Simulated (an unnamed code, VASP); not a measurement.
# One calculation of NiSb, two programs

```xyz
4
Lattice="3.9280 0.0000 0.0000 -1.9640 3.4017 0.0000 0.0000 0.0000 5.1200" Properties=species:S:1:pos:R:3 pbc="T T T"
Sb    1.9640    1.1339    3.8400
Sb    0.0000    2.2678    1.2800
Ni    0.0000    0.0000    2.5600
Ni    0.0000    0.0000    0.0000
```

Alike in both runs: task single point; functional PBEsol; k mesh 8 × 8 × 5; occupations fermi-dirac, width 0.05 eV; no spin polarisation.

```csv
,VASP,unnamed code
version,VASP 6.6.1,unnamed code
potentials or method,"VASP PAW PBE potentials, release 64 (Sb, Ni)",unnamed-code PAW
plane-wave cutoff (eV),520,420
valence electrons in the cell,30,66
```

```tsv
	VASP	unnamed code	unnamed code less VASP
gap on the k mesh at the Fermi level (eV)	none	none	-
pressure (GPa)	-2.0	-2.0	-0.01
traceless stress, the component that is largest in VASP (GPa)	-0.47	-0.58	-0.111
```

VASP's potentials were made for PBE, not for PBEsol. A gap of «none» marks a metal or a gap that the smearing closes. VASP's potentials hold 30 valence electrons a cell and the unnamed code's 66, so a difference there can come from the potentials and not from the codes.

Spin-orbit coupling is off throughout.

Cost of the runs:

- unnamed code: 5.3 s of wall time on 2 threads of an AMD EPYC 7R43 (Zen 3), started by `dft run input.yaml --threads 2 --pin off --max-ram 5632MiB --backend cpu --events-out ev --progress --plain --runs-dir out`.

Each time is that of a single run on a host shared with other jobs, which can slow it. A run may also have computed things that aren't shown. The unnamed code was a development build.
